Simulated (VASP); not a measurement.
# Cd2Ru (I4/mmm) in VASP: further runs

Cd2Ru is run at these levels: PBE; tasks: single point.

Everything below comes from runs of VASP 6.6.1. Logs are shortened: lines on timing, memory, paths and dates and some standing lists are left out, and cuts for length are marked.

### Step 1. The cell of the first run

Symmetry: I4/mmm, No. 139, tetragonal system. Conventional cell: a = 3.131 Å, b = 3.131 Å, c = 11.290 Å, α = 90.00°, β = 90.00°, γ = 90.00°. Cd (site symmetry 4mm) has 4 Ru at 2.80 Å and 9 Cd at 3.13 to 3.43 Å within 3.7 Å. Within 3.7 Å of Ru (site symmetry 4/mmm) lie 8 Cd at 2.80 Å and 4 Ru at 3.13 Å.

### Step 2. Single point, PBE

Contents of INCAR:

```
ALGO     = Normal         # electronic algorithm
EDIFF    = 1E-6           # SCF threshold, eV
ENCUT    = 500            # plane-wave cutoff, eV
GGA      = PE             # functional
GGA_COMPAT= False        
ISIF     = 2              # what is computed and relaxed
ISMEAR   = 0              # smearing method
LASPH    = True           # aspherical terms in the spheres
LCHARG   = True           # write CHGCAR
LELF     = True           # ELF
LREAL    = False          # projectors in reciprocal space
LVHAR    = True         
LWAVE    = False          # write WAVECAR
NBANDS   = 26             # bands
NELM     = 120            # most SCF steps
PREC     = Accurate       # precision mode
SIGMA    = 0.1            # smearing width, eV
```

Contents of KPOINTS:

```
k-points
0
Gamma
  6 6 6
```

Contents of POSCAR:

```
Cd2Ru
1.0
   -1.5657366784      1.5657366784      5.6451470673
    1.5657366784     -1.5657366784      5.6451470673
    1.5657366784      1.5657366784     -5.6451470673
Cd Ru
2 1
Direct
    0.6520548029      0.6520548029      0.0000000000
    0.3479451971      0.3479451971      0.0000000000
    0.0000000000      0.0000000000      0.0000000000
```

Potentials or basis: VASP PAW PBE potentials, release 64 (Cd, Ru_pv).

On the command line:

```console
cat potpaw_PBE.64/Cd/POTCAR potpaw_PBE.64/Ru_pv/POTCAR > POTCAR
mpirun -np 1 vasp_std > vasp.out
```

OUTCAR:

```text
EDIFF = 1E-6
   ENCUT = 500
   GGA = PE
   ISIF = 2
   ISMEAR = 0
   LASPH = True
   LREAL = False
   NELM = 120
   PREC = Accurate

 ion  position               nearest neighbor table
   1  0.652  0.652  0.000-   3 2.80   3 2.80   3 2.80   3 2.80   2 3.13   2 3.13   2 3.13   2 3.13
                             2 3.43
   2  0.348  0.348  0.000-   3 2.80   3 2.80   3 2.80   3 2.80   1 3.13   1 3.13   1 3.13   1 3.13
                             1 3.43
   3  0.000  0.000  0.000-   1 2.80   1 2.80   1 2.80   2 2.80   1 2.80   2 2.80   2 2.80   2 2.80

  LATTYP: Found a body centered tetragonal cell.
 ALAT       =     3.1314733568
 C/A-ratio  =     3.6054255771

  Lattice vectors:

 A1 = (  -1.5657366784,   1.5657366784,   5.6451470673)
 A2 = (   1.5657366784,  -1.5657366784,   5.6451470673)
 A3 = (   1.5657366784,   1.5657366784,  -5.6451470673)

Analysis of symmetry for initial positions (statically):
=====================================================================
 Subroutine PRICEL returns:
 Original cell was already a primitive cell.

 Routine SETGRP: Setting up the symmetry group for a
 body centered tetragonal supercell.

 Subroutine GETGRP returns: Found 16 space group operations
 (whereof 16 operations were pure point group operations)
 out of a pool of 16 trial point group operations.

The static configuration has the point symmetry D_4h.

Analysis of symmetry for dynamics (positions and initial velocities):
=====================================================================
 Subroutine PRICEL returns:
 Original cell was already a primitive cell.

 Routine SETGRP: Setting up the symmetry group for a
 body centered tetragonal supercell.

 Subroutine GETGRP returns: Found 16 space group operations
 (whereof 16 operations were pure point group operations)
 out of a pool of 16 trial point group operations.

The dynamic configuration has the point symmetry D_4h.

 Subroutine INISYM returns: Found 16 space group operations
 (whereof 16 operations are pure point group operations),
 and found     1 'primitive' translations

----------------------------------------------------------------------------------------

                                     Primitive cell

  volume of cell :      55.3570

  direct lattice vectors                    reciprocal lattice vectors
    -1.565736678  1.565736678  5.645147067     0.000000000  0.319338499  0.088571652
     1.565736678 -1.565736678  5.645147067     0.319338499  0.000000000  0.088571652
     1.565736678  1.565736678 -5.645147067     0.319338499  0.319338499  0.000000000

  length of vectors
     6.063888860  6.063888860  6.063888860     0.331394047  0.331394047  0.451612836

  position of ions in fractional coordinates (direct lattice)
     0.652054803  0.652054803  0.000000000
     0.347945197  0.347945197  0.000000000
     0.000000000  0.000000000  0.000000000

  ion indices of the primitive-cell ions
   primitive index   ion index
                 1           1
                 2           2
                 3           3

----------------------------------------------------------------------------------------

 KPOINTS: k-points

Automatic generation of k-mesh.
 Grid dimensions read from file:
 generate k-points for:    6    6    6

 Generating k-lattice:

  Cartesian coordinates                     Fractional coordinates (reciprocal lattice)
     0.000000000  0.053223083  0.014761942     0.166666667  0.000000000  0.000000000
     0.053223083  0.000000000  0.014761942     0.000000000  0.166666667  0.000000000
     0.053223083  0.053223083  0.000000000     0.000000000  0.000000000  0.166666667

  Length of vectors
     0.055232341  0.055232341  0.075268806

  Shift w.r.t. Gamma in fractional coordinates (k-lattice)
     0.000000000  0.000000000  0.000000000

 Subroutine IBZKPT returns following result:
 ===========================================

 Found     30 irreducible k-points:

 Following reciprocal coordinates:
            Coordinates               Weight
  0.000000  0.000000  0.000000      1.000000
  0.166667 -0.000000  0.000000      8.000000
  0.333333 -0.000000  0.000000      8.000000
  0.500000  0.000000  0.000000      4.000000
  0.166667  0.166667  0.000000      8.000000
  0.333333  0.166667  0.000000     16.000000
[... 16 lines left out ...]
 -0.333333 -0.333333  0.166667      8.000000
 -0.166667 -0.333333  0.166667      8.000000
 [... further k-points ...]
   k-points           NKPTS =     30   k-points in BZ     NKDIM =     30   number of bands    NBANDS=     26
   number of dos      NEDOS =    301   number of ions     NIONS =      3
   total plane-waves  NPLWV = 110592
   dimension x,y,z NGX =    48 NGY =   48 NGZ =   48
   dimension x,y,z NGXF=    96 NGYF=   96 NGZF=   96
   ions per type =               2   1
   NGX,Y,Z   is equivalent  to a cutoff of  13.16, 13.16, 13.16 a.u.
   NGXF,Y,Z  is equivalent  to a cutoff of  26.32, 26.32, 26.32 a.u.
 SYSTEM =  unknown system
   PREC   = accura    normal or accurate (medium, high low for compatibility)
   ISTART =      0    job   : 0-new  1-cont  2-samecut
   ICHARG =      2    charge: 1-file 2-atom 10-const
   ISPIN  =      1    spin polarized calculation?
   LNONCOLLINEAR =      F non collinear calculations
   LSORBIT =      F    spin-orbit coupling
   LASPH  =      T    aspherical Exc in radial PAW
   ENCUT  =  500.0 eV  36.75 Ry    6.06 a.u.  11.06 11.06 11.06*2*pi/ulx,y,z
   NELM   =    120;   NELMIN=  2; NELMDL= -5     # of ELM steps
   EDIFF  = 0.1E-05   stopping-criterion for ELM
   LREAL  =      F    real-space projection
   EDIFFG = 0.1E-04   stopping-criterion for IOM
   NSW    =      0    number of steps for IOM
   IBRION =     -1    ionic relax: 0-MD 1-quasi-New 2-CG
   NFREE  =      0    steps in history (QN), initial steepest desc. (CG)
   ISIF   =      2    stress and relaxation
   ISYM   =      2    0-nonsym 1-usesym 2-fastsym
   POTIM  = 0.5000    time-step for ionic-motion
   TEBEG  =    0.0;   TEEND  =   0.0 temperature during run
   PSTRESS=    0.0 pullay stress
   NELECT =      38.0000    total number of electrons
   NUPDOWN=      -1.0000    fix difference up-down
   EMIN   =  10.00;   EMAX   =-10.00  energy-range for DOS
   EFERMI =   0.00;   METHOD = LEGACY
   ISMEAR =     0;   SIGMA  =   0.10  broadening in eV -4-tet -1-fermi 0-gaus
   EFERMI_NEDOS =   21; number of points for ismear=-14 and -15
   IALGO  =     38    algorithm
   IMIX   =      4    mixing-type and parameters
     AMIX     =   0.40;   BMIX     =  1.00
     AMIX_MAG =   1.60;   BMIX_MAG =  1.00
  volume/ion in A,a.u.               =      18.45       124.52
  Fermi-wavevector in a.u.,A,eV,Ry     =   1.444148  2.729045 28.375825  2.085564
  Thomas-Fermi vector in A             =   2.562476
   LORBIT       =      0    0 simple, 1 ext, 2 COOP (PROOUT), +10 PAW based schemes
   GGA     = PE    functional components
   LHFCALC =     F    Hartree Fock is set to
   AEXX    =    0.0000 exact exchange contribution
   IVDW    =     0    specifies the selected vdW correction
   LEPSILON=     F    determine dielectric tensor
   LRPA    =     F    only Hartree local field effects (RPA)
 non-spin polarized calculation
 Gauss-broadening in eV      SIGMA  =   0.10
  energy-cutoff  :      500.00
  volume of cell :       55.36
 maximum number of plane-waves:      1426
 NGX is ok and might be reduce to    48

 number of electron      38.0000000 magnetization

 Free energy of the ion-electron system (eV)
  ---------------------------------------------------
  ext. energy  EPLUGINS =         0.00000000
  ---------------------------------------------------
  free energy    TOTEN  =        -9.65540552 eV

  energy without entropy =       -9.64265752  energy(sigma->0) =       -9.64903152

 E-fermi :   4.9103     XC(G=0): -11.9685

 val. band max:        4.8961189052   @ k =   0.5000   0.5000   0.1667
 cond. band min:       4.9201838253   @ k =  -0.1667   0.1667   0.1667
 fundamental gap:      0.0240649202
 Fermi energy:         4.9103492724

 k-point     1 :       0.0000    0.0000    0.0000
  band No.  band energies     occupation
      1     -36.7901      2.00000
      2     -36.7711      2.00000
      3     -36.7711      2.00000
      4      -4.2917      2.00000
      5      -4.0948      2.00000
      6      -4.0529      2.00000
[... 18 lines left out ...]
     25      14.6995      0.00000
     26      16.6559      0.00000

 k-point     2 :       0.1667   -0.0000    0.0000
  band No.  band energies     occupation
      1     -36.8009      2.00000
      2     -36.7871      2.00000
      3     -36.7686      2.00000
      4      -4.2104      2.00000
      5      -3.9831      2.00000
      6      -3.9615      2.00000
[... 18 lines left out ...]
     25      15.9663      0.00000
     26      16.8774      0.00000

 k-point     3 :       0.3333   -0.0000    0.0000
  band No.  band energies     occupation
      1     -36.8602      2.00000
      2     -36.7811      2.00000
      3     -36.7637      2.00000
      4      -4.1322      2.00000
      5      -4.0382      2.00000
      6      -3.8991      2.00000
[... 18 lines left out ...]
     25      15.7841      0.00000
     26      17.4288      0.00000

 k-point     4 :       0.5000    0.0000    0.0000
  band No.  band energies     occupation
      1     -36.8897      2.00000
      2     -36.7781      2.00000
      3     -36.7613      2.00000
      4      -4.2167      2.00000
      5      -4.0466      2.00000
      6      -3.8734      2.00000
[... 18 lines left out ...]
     25      17.3726      0.00000
     26      17.7459      0.00000
[... 496 lines left out ...]
      1     -36.8602      2.00000
      2     -36.7812      2.00000
      3     -36.7637      2.00000
      4      -4.1597      2.00000
      5      -4.0432      2.00000
      6      -3.9838      2.00000
[... 18 lines left out ...]
     25      15.4498      0.00000
     26      15.4666      0.00000

 k-point    23 :      -0.3333   -0.3333    0.1667
  band No.  band energies     occupation
      1     -36.7989      2.00000
      2     -36.7978      2.00000
      3     -36.7842      2.00000
      4      -4.0751      2.00000
      5      -4.0466      2.00000
      6      -3.7938      2.00000
[... 18 lines left out ...]
     25      14.6640      0.00000
     26      14.7237      0.00000

 k-point    24 :      -0.1667   -0.3333    0.1667
  band No.  band energies     occupation
      1     -36.8009      2.00000
      2     -36.7871      2.00000
      3     -36.7686      2.00000
      4      -4.2441      2.00000
      5      -4.0642      2.00000
      6      -3.9519      2.00000
[... 18 lines left out ...]
     25      15.1746      0.00000
     26      17.1059      0.00000

 [... further k-points ...]

------------------------ aborting loop because EDIFF is reached ----------------------------------------

  FORCE on cell =-STRESS in cart. coord.  units (eV):
  Direction    XX          YY          ZZ          XY          YZ          ZX
  --------------------------------------------------------------------------------------
  -------------------------------------------------------------------------------------
  Total        0.2610587      0.2610587      0.3240436      0.0000000     -0.0000000     -0.0000000
  in kB        7.5557229      7.5557229      9.3786713      0.0000000     -0.0000000     -0.0000000
  external PRESSURE =       8.1633724 kB  Pullay stress =       0.0000000 kB

 VOLUME and BASIS-vectors are now :
 -----------------------------------------------------------------------------
  energy-cutoff  :      500.00
  volume of cell :       55.36
      direct lattice vectors                 reciprocal lattice vectors
    -1.565736678  1.565736678  5.645147067     0.000000000  0.319338499  0.088571652
     1.565736678 -1.565736678  5.645147067     0.319338499  0.000000000  0.088571652
     1.565736678  1.565736678 -5.645147067     0.319338499  0.319338499  0.000000000

 POSITION                                       TOTAL-FORCE (eV/Angst)
 -----------------------------------------------------------------------------------
      0.00000      0.00000      7.36189        -0.000000     -0.000000      0.032892
      0.00000      0.00000      3.92840         0.000000      0.000000     -0.032892
      0.00000      0.00000      0.00000         0.000000      0.000000      0.000000
 -----------------------------------------------------------------------------------
    total drift:                               -0.000000      0.000000     -0.000000

  FREE ENERGIE OF THE ION-ELECTRON SYSTEM (eV)
  ---------------------------------------------------
  free  energy   TOTEN  =        -9.6554055151 eV

  energy  without entropy=       -9.6426575160  energy(sigma->0) =       -9.64903152
```

Run time: 2.1 min. Hardware: 1 thread of Intel Xeon (Emerald Rapids), shared host; peak memory 0.32 GiB.

What came out:

- Free energy: -9.6554 eV
- Pressure: 0.8 GPa
- Largest force: 0.033 eV/Å
- Band gap on the k mesh: zero (bands 19 and 20 overlap by 1.45 eV)

Forces on the atoms (eV/Å):
```
Cd   0.000  0.000  0.033
Cd   0.000  0.000 -0.033
Ru   0.000  0.000  0.000
```

Levels at points of the mesh, in eV from the Fermi level:
```csv
k point,band 17,band 18,band 19,band 20,band 21,band 22
"(0.00, 0.00, 0.00)",-2.11,-0.37,-0.37,0.35,0.44,9.63
"(0.50, 0.00, 0.00)",-1.60,-1.08,-0.50,0.11,1.01,3.12
"(0.50, 0.50, 0.00)",-0.20,-0.20,1.29,2.19,2.38,3.30
"(0.50, 0.50, 0.50)",-1.27,-0.24,-0.24,0.45,2.87,7.38
```

### Step 3. Single point, PBE

This run uses another cell than the first one, of 19.51 Å³/atom.

Contents of INCAR:

```
PREC = Accurate
ENCUT = 500
EDIFF = 1E-6
ISMEAR = 0
SIGMA = 0.1
LREAL = False
LASPH = True
NELM = 120
ALGO = Normal
ISIF = 2
LWAVE = False
LCHARG = False
GGA = PE
NBANDS = 26
GGA_COMPAT = False
```

Contents of KPOINTS:

```
regular mesh
0
Gamma
  8 8 8
```

Contents of POSCAR:

```
Cd2Ru
1.0
   -1.8135844973      1.8135844973      4.4489494699
    1.8135844973     -1.8135844973      4.4489494699
    1.8135844973      1.8135844973     -4.4489494699
Cd Ru
2 1
Direct
    0.6650000000      0.6650000000      0.0000000000
    0.3350000000      0.3350000000      0.0000000000
    0.0000000000      0.0000000000      0.0000000000
```

Potentials or basis: VASP PAW PBE potentials, release 64 (Cd, Ru_pv).

On the command line:

```console
cat potpaw_PBE.64/Cd/POTCAR potpaw_PBE.64/Ru_pv/POTCAR > POTCAR
mpirun -np 1 vasp_std > vasp.out
```

It took 58 s on 1 thread of Intel Xeon 8481C, shared host; peak memory 0.28 GiB.

It converged, with:

```yaml
Free_energy: -9.4033 eV
Pressure: -6.1 GPa
Largest_force: 0.553 eV/Å
Band_gap_on_the_k_mesh: zero (bands 19 and 20 overlap by 0.82 eV)
```

Forces in eV/Å, atoms in the order of the input:
```
Cd   0.000  0.000 -0.553
Cd   0.000  0.000  0.553
Ru   0.000  0.000  0.000
```

Stress tensor (GPa, compression positive):
```
-7.21  0.00  0.00
 0.00 -7.21  0.00
 0.00  0.00 -3.99
```

Levels at points of the mesh, in eV from the Fermi level:
```csv
k point,band 15,band 16,band 17,band 18,band 19,band 20,band 21,band 22,band 23,band 24
"(0.00, 0.00, 0.00)",-2.29,-1.25,-0.77,-0.77,0.06,1.61,3.71,7.36,7.36,7.69
"(0.50, 0.00, 0.00)",-3.90,-1.47,-0.80,-0.63,-0.18,-0.05,0.79,4.13,8.83,9.15
"(0.50, 0.50, 0.00)",-2.39,-1.32,-0.94,-0.89,0.51,0.78,2.39,2.40,3.66,4.32
"(0.50, 0.50, 0.50)",-5.30,-1.22,-0.36,-0.27,-0.27,0.06,3.82,3.82,8.23,9.55
```

Caveat: the cell stands under tension.

The gap in the log of VASP goes by the Fermi energy; the results here count the filled bands.